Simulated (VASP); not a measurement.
## TeMoS4: relaxation of cell and atoms with PBE

Crystal: TeMoS4.

```xyz
6
Lattice="4.4270 0.0000 0.0000 -2.2135 3.8339 0.0000 0.0000 0.0000 9.5595" Properties=species:S:1:pos:R:3 pbc="T T T"
Te    0.0000    0.0000    4.7797
Mo    0.0000    0.0000    0.0000
S     0.0000    0.0000    2.3163
S     0.0000    0.0000    7.2432
S     0.0000    2.5559    0.0000
S     2.2135    1.2780    0.0000
```

The cell was generated, and may not be a known phase.

| Item | Value |
| --- | --- |
| Program | VASP 6.6.1 |
| Task | relaxation of cell and atoms |
| Functional | PBE |
| Potentials or basis | VASP PAW PBE potentials, release 64 (Te, Mo_sv, S) |
| Cutoff | 600 eV |
| k mesh | 12 × 12 × 4 |
| Occupations | gaussian, width 0.1 eV |
| Spin | no spin polarisation |
| Dipole correction | no |
| Further INCAR settings | ALGO = Normal; EDIFF = 1e-07; IBRION = 2; EDIFFG = -0.01; NSW = 100; ISIF = 3 |

- Relaxed volume: 26.99 Å³/atom
- Relaxed cell: a = 4.426 Å, b = 4.426 Å, c = 9.543 Å, α = 90.00°, β = 90.00°, γ = 120.00°
- Space group after relaxing (to 0.1 Å): P6/mmm (No. 191)
- Energy gained by relaxing: 0.1 meV/atom
- Ionic steps: 5
- Pressure after relaxing: 0.0 GPa
- Largest force after relaxing: 0.006 eV/Å
- Band gap on the k mesh: zero (bands 22 and 23 overlap by 0.90 eV)

Forces in eV/Å, atoms in the order of the input:
```
Te   0.000  0.000  0.000
Mo   0.000  0.000  0.000
S    0.000  0.000  0.006
S    0.000  0.000 -0.006
S    0.000  0.000  0.000
S    0.000  0.000  0.000
```

Step by step:
```tsv
step	energy change (eV)	largest force (eV/Å)	pressure (GPa)	volume (Å³)
1	0.0000	0.0274	-0.18	162.25
2	0.0000	0.0242	0.22	161.55
3	-0.0004	0.0261	0.02	161.90
4	-0.0004	0.0261	0.01	161.91
5	-0.0004	0.0056	0.00	161.93
```

Final structure:
```xyz
6
Lattice="4.4263 0.0000 0.0000 -2.2132 3.8333 0.0000 0.0000 0.0000 9.5433" Properties=species:S:1:pos:R:3 pbc="T T T"
Te    4.4263    0.0000    4.7716
Mo    4.4263    0.0000    0.0000
S     0.0000    0.0000    2.3141
S     4.4263    0.0000    7.2291
S     0.0000    2.5555    9.5433
S     2.2132    1.2778    0.0000
```

Levels at points of the mesh, in eV from the Fermi level:
| k point | band 19 | band 20 | band 21 | band 22 | band 23 | band 24 | band 25 | band 26 |
| --- | --- | --- | --- | --- | --- | --- | --- | --- |
| (0.00, 0.00, 0.00) | -0.68 | -0.68 | 0.22 | 0.80 | 0.80 | 1.03 | 1.03 | 2.95 |
| (0.50, 0.00, 0.00) | -1.39 | -0.76 | -0.61 | 0.31 | 0.48 | 0.58 | 0.66 | 1.25 |
| (0.00, 0.00, 0.50) | -0.53 | -0.53 | -0.13 | -0.13 | 0.22 | 1.00 | 1.77 | 1.77 |
| (0.50, 0.00, 0.50) | -1.30 | -0.87 | -0.73 | 0.20 | 0.27 | 0.58 | 1.44 | 1.46 |

It took 8.8 min on 1 thread of Intel(R) Xeon(R) 6975P-C (Granite Rapids), on a shared host, peak memory 0.53 GiB.

Caveat: spin-orbit coupling is left out, which moves the levels of the heavy elements.
